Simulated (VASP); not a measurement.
A run of VASP 6.6.1 is set up as follows.

File INCAR:

```
ALGO = Normal ; EDIFF = 1E-6
ENCUT = 520 ; GGA = PE
ISIF = 2 ; ISMEAR = 0
LASPH = T ; LCHARG = F
LREAL = F ; LWAVE = F
NBANDS = 26 ; NELM = 100
PREC = Accurate ; SIGMA = 0.02
```

KPOINTS

```
k-points
0
Gamma
  6 6 6
```

The input POSCAR:

```
LiZnCl3
1.0
    4.6860301738      0.0000000000      0.0000000000
    0.0000000000      4.6860301738      0.0000000000
    0.0000000000      0.0000000000      4.6860301738
Li Zn Cl
1 1 3
Direct
    0.5000000000      0.5000000000      0.5000000000
    0.0000000000      0.0000000000      0.0000000000
    0.5000000000      0.0000000000      0.0000000000
    0.0000000000      0.5000000000      0.0000000000
    0.0000000000      0.0000000000      0.5000000000
```

Potentials or basis: VASP PAW PBE potentials, release 64 (Li_sv, Zn, Cl).

The run is started by

```sh
$ cat potpaw_PBE.64/Li_sv/POTCAR potpaw_PBE.64/Zn/POTCAR potpaw_PBE.64/Cl/POTCAR > POTCAR
$ mpirun -np 1 vasp_std > vasp.out
```

Question: Predict the band gap on the k mesh.

Answer: 1.79 eV (least direct gap 2.71 eV).

 A k mesh can miss the band edges.

The PBE single point behind this (5 atoms in its input) needed 38 s (wall time) on one MPI rank of Intel Xeon 8481C. The host was shared, so the time is rough.
